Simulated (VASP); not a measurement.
Wanted: the native input for a VASP 6.6.1 run.

```yaml
Task: single point
Functional: PBE
Potentials_or_basis: VASP PAW PBE potentials, release 64 (Na_pv, Ti_sv)
Cutoff: 520 eV
k_mesh: 3 × 3 × 4
Occupations: gaussian, width 0.1 eV
Spin: no spin polarisation
Dipole_correction: no
Further_INCAR_settings: ALGO = Normal; EDIFF = 1e-06; NBANDS = 43
```

The structure of Na3Ti lies in POSCAR:

```
Na3Ti
1.0
    6.0710700252      0.0000000000      0.0000000000
   -3.0355350126      5.2577008700      0.0000000000
    0.0000000000      0.0000000000      4.8729704147
Na Ti
6 2
Direct
    0.8330000000      0.6660000000      0.2500000000
    0.1670000000      0.8330000000      0.7500000000
    0.3340000000      0.1670000000      0.2500000000
    0.1670000000      0.3340000000      0.7500000000
    0.8330000000      0.1670000000      0.2500000000
    0.6660000000      0.8330000000      0.7500000000
    0.3333333333      0.6666666667      0.2500000000
    0.6666666667      0.3333333333      0.7500000000
```

The input as run:

INCAR

```
SYSTEM = Na3Ti
PREC     = Accurate       ! precision mode
ENCUT    = 520            ! plane-wave cutoff, eV
EDIFF    = 1E-6           ! SCF threshold, eV
ISMEAR   = 0              ! smearing method
SIGMA    = 0.1            ! smearing width, eV
LREAL    = .False.        ! projectors in reciprocal space
LASPH    = .True.         ! aspherical terms in the spheres
NELM     = 80             ! most SCF steps
ALGO     = Normal         ! electronic algorithm
ISIF     = 2              ! what is computed and relaxed
LWAVE    = .False.        ! write WAVECAR
LCHARG   = .True.         ! write CHGCAR
GGA      = PE             ! functional
LELF     = .True.         ! ELF
LVHAR    = .True.       
NBANDS   = 43             ! bands
```

KPOINTS

```
Automatic mesh
0
Gamma
  3 3 4
  0 0 0
```

Potentials or basis: VASP PAW PBE potentials, release 64 (Na_pv, Ti_sv).

The run is started by

```sh
$ cat potpaw_PBE.64/Na_pv/POTCAR potpaw_PBE.64/Ti_sv/POTCAR > POTCAR
$ mpirun -np 1 vasp_std > vasp.out
```

It gave:

The pressure is 13.1 GPa, the largest force is 0.043 eV/Å and the band gap on the k mesh is zero (bands 33 and 34 overlap by 0.68 eV).

Caveat: the k points lie up to 0.40 Å⁻¹ apart, too coarse for converged energies and pressures of a metal.

Run time: 74 s on 1 thread of Intel Xeon 8259CL (shared host), peak memory 0.28 GiB.
